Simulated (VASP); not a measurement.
The system is LaPPt3.

```
La P Pt
1.0
     5.75970    0.00000    0.00000
     0.00000    5.75970    0.00000
     0.00000    0.00000    5.47360
La P Pt
2 2 6
Direct
  0.00000 0.00000 0.00000
  0.50000 0.50000 0.00000
  0.00000 0.50000 0.72110
  0.50000 0.00000 0.27890
  0.00000 0.50000 0.14510
  0.50000 0.00000 0.85490
  0.25000 0.25000 0.50000
  0.25000 0.75000 0.50000
  0.75000 0.75000 0.50000
  0.75000 0.25000 0.50000
```

* Program: VASP 6.6.1
* Task: relaxation of cell and atoms
* Functional: PBE
* Potentials or basis: VASP PAW PBE potentials, release 64 (La, P, Pt)
* Cutoff: 600 eV
* k mesh: 4 × 4 × 4
* Occupations: gaussian, width 0.1 eV
* Spin: no spin polarisation

At the start: pressure 5.5 GPa; volume 18.16 Å³/atom.

Problem. How do energy, volume and symmetry change on relaxing?

Solution. Over 8 steps the energy falls by 14.2 meV/atom and the volume is 18.72 Å³/atom (+3.1 %); space group P4/nmm (No. 129, to 0.1 Å) before and after.

Step by step:
| step | energy change (eV) | largest force (eV/Å) | pressure (GPa) | volume (Å³) |
| --- | --- | --- | --- | --- |
| 1 | 0.0000 | 1.0579 | 5.54 | 181.58 |
| 2 | 0.1724 | 0.4667 | -8.06 | 198.59 |
| 3 | -0.1309 | 0.3741 | -0.56 | 188.02 |
| 4 | -0.1310 | 0.3862 | -0.45 | 187.89 |
| 5 | -0.1394 | 0.1298 | 0.11 | 187.09 |
| 6 | -0.1396 | 0.0859 | 0.04 | 187.19 |
| 7 | -0.1410 | 0.0653 | -0.05 | 187.21 |
| 8 | -0.1416 | 0.0401 | -0.16 | 187.24 |

Final structure:
```cif
data_structure
_symmetry_space_group_name_H-M 'P 1'
_symmetry_Int_Tables_number 1
_cell_length_a 5.8109
_cell_length_b 5.8109
_cell_length_c 5.5451
_cell_angle_alpha 90.000
_cell_angle_beta 90.000
_cell_angle_gamma 90.000
_cell_volume 187.24
loop_
_atom_site_label
_atom_site_type_symbol
_atom_site_fract_x
_atom_site_fract_y
_atom_site_fract_z
_atom_site_occupancy
La1 La 0.00000 0.00000 0.00000 1
La2 La 0.50000 0.50000 0.00000 1
P1 P 0.00000 0.50000 0.72921 1
P2 P 0.50000 0.00000 0.27079 1
Pt1 Pt 0.00000 0.50000 0.14306 1
Pt2 Pt 0.50000 0.00000 0.85694 1
Pt3 Pt 0.25000 0.25000 0.50000 1
Pt4 Pt 0.25000 0.75000 0.50000 1
Pt5 Pt 0.75000 0.75000 0.50000 1
Pt6 Pt 0.75000 0.25000 0.50000 1
```

Caveat: the relaxation stopped at a loose force limit of 0.05 eV/Å, so its end isn't a converged minimum.

Timing: the PBE cell relaxation behind this (10 atoms in its input) took 46 min of wall time on one MPI rank of Intel Xeon 8259CL. Command: `mpirun -np 1 vasp_std > vasp.out`. The host was shared, so the time is rough.
